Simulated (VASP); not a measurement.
Write the native input for VASP 6.6.1 that does the following.

| Property | Result |
| --- | --- |
| Task | single point |
| Functional | PBE |
| Dispersion | D3(BJ) |
| Potentials or basis | VASP PAW PBE potentials, release 64 (Si, H, O) |
| Cutoff | 520 eV |
| k mesh | 1 × 1 × 1 |
| Occupations | gaussian, width 0.03 eV |
| Spin | no spin polarisation |
| Dipole correction | yes |
| Further INCAR settings | LREAL = Auto; ALGO = Normal; EDIFF = 1e-06; NBANDS = 158; NELMDL = -8 |

The structure of Si5H3O lies in POSCAR:

```
Si5H3O
1.0
    7.6805938572      7.6805938572      0.0000000000
   -7.6805938572      7.6805938572      0.0000000000
    0.0000000000      0.0000000000     24.0699000000
Si H O
40 24 8
Direct
    0.7043143900      0.2952736800      0.3603371500
    0.7949723000      0.7041088600      0.3602770600
    0.0449647700      0.9541014400      0.3602712200
    0.2948963400      0.2039214000      0.3602890100
    0.9535500900      0.5446692000      0.3602676200
    0.2042808800      0.7953990600      0.3603766000
    0.4537145100      0.0447174100      0.3602383900
    0.5450616700      0.4540446600      0.3603271300
    0.8699639000      0.3793740100      0.3099352900
    0.8793709300      0.8701284800      0.3102051200
    0.1292402600      0.1201766500      0.3101566700
    0.3793290600      0.3701375400      0.3103178600
    0.1203094400      0.6291894500      0.3106030600
    0.3699819700      0.8793907100      0.3099583700
    0.6202958900      0.1292163200      0.3104893000
    0.6292452300      0.6202043000      0.3102171300
    0.0002161300      0.2502327200      0.2574242200
   -0.0001632400      0.7493762400      0.2500648900
    0.2494586000     -0.0002476300      0.2497831500
    0.4997237800      0.2494889000      0.2500672400
    0.2501909200      0.5002316400      0.2576116200
    0.5001979400      0.7502022200      0.2574483600
    0.7501907000      0.0002278900      0.2575437600
    0.7494189500      0.4997910700      0.2497970800
    0.8751411900      0.1251478800      0.1994715300
    0.8747475500      0.6247344500      0.1952404600
    0.1245820200      0.8745511100      0.1952322600
    0.3747471900      0.1247495400      0.1952353600
    0.1252252400      0.3752398200      0.1994891200
    0.3751289000      0.6251353100      0.1994944600
    0.6251889100      0.8752055500      0.1994790900
    0.6245592500      0.3745851000      0.1952376700
    0.7500000000      0.2500000000      0.1416250200
    0.7500000000      0.7500000000      0.1416250200
    0.0000000000      0.0000000000      0.1416250200
    0.2500000000      0.2500000000      0.1416250200
    0.0000000000      0.5000000000      0.1416250200
    0.2500000000      0.7500000000      0.1416250200
    0.5000000000      0.0000000000      0.1416250200
    0.5000000000      0.5000000000      0.1416250200
    0.8266281900      0.3266281900      0.1038641600
    0.6733718100      0.1733718100      0.1038641600
    0.8266281900      0.8266281900      0.1038641600
    0.6733718100      0.6733718100      0.1038641600
    0.0766281900      0.0766281900      0.1038641600
    0.9233718100      0.9233718100      0.1038641600
    0.3266281900      0.3266281900      0.1038641600
    0.1733718100      0.1733718100      0.1038641600
    0.0766281900      0.5766281900      0.1038641600
    0.9233718100      0.4233718100      0.1038641600
    0.3266281900      0.8266281900      0.1038641600
    0.1733718100      0.6733718100      0.1038641600
    0.5766281900      0.0766281900      0.1038641600
    0.4233718100      0.9233718100      0.1038641600
    0.5766281900      0.5766281900      0.1038641600
    0.4233718100      0.4233718100      0.1038641600
    0.7996212700      0.3006029400      0.4440561900
    0.7986308800      0.7984724200      0.4443644500
    0.0492095700      0.0466873400      0.4447371800
    0.2983810000      0.2968937200      0.4447593400
    0.0423552700      0.5481427300      0.4457248600
    0.2996218100      0.8010321700      0.4440919500
    0.5439633300      0.0480711900      0.4453666000
    0.5495429100      0.5465688800      0.4448295200
    0.7384020500      0.2501181900      0.4254584600
    0.7489657200      0.7371008300      0.4254385000
   -0.0016961500      0.9871171800      0.4253127700
    0.2485199400      0.2362653600      0.4254522600
    0.9847422700      0.4968087700      0.4253540100
    0.2382861700      0.7505772500      0.4255552500
    0.4855185300     -0.0029000100      0.4253058100
    0.4986890400      0.4869509400      0.4254179700
```

These files were run (other wordings do the same):

INCAR

```
ALGO = Normal
DIPOL = 0.5 0.5 0.260
EDIFF = 1E-6
ENCUT = 520
GGA = PE
GGA_COMPAT = False
IDIPOL = 3
ISIF = 2
ISMEAR = 0
IVDW = 12
LASPH = True
LCHARG = True
LDIPOL = True
LELF = True
LREAL = Auto
LVACPOTAV = True
LVHAR = True
LWAVE = False
NBANDS = 158
NELM = 120
NELMDL = -8
PREC = Accurate
SIGMA = 0.03
```

KPOINTS

```
k-points
0
Gamma
  1 1 1
```

Potentials or basis: VASP PAW PBE potentials, release 64 (Si, H, O).

Command:

```sh
$ cat potpaw_PBE.64/Si/POTCAR potpaw_PBE.64/H/POTCAR potpaw_PBE.64/O/POTCAR > POTCAR
$ mpirun -np 1 vasp_gam > vasp.out
```

It gave:

```json
{
  "Largest force": "0.287 eV/Å",
  "Band gap on the k mesh": "1.33 eV",
  "Dispersion energy per atom": "-0.146 eV"
}
```

Caveat: the k points lie up to 0.58 Å⁻¹ apart.

Run time: 38 min on 1 thread of AMD EPYC 7R13 Processor (Zen 3), with other jobs on the host, peak memory 1.9 GiB.
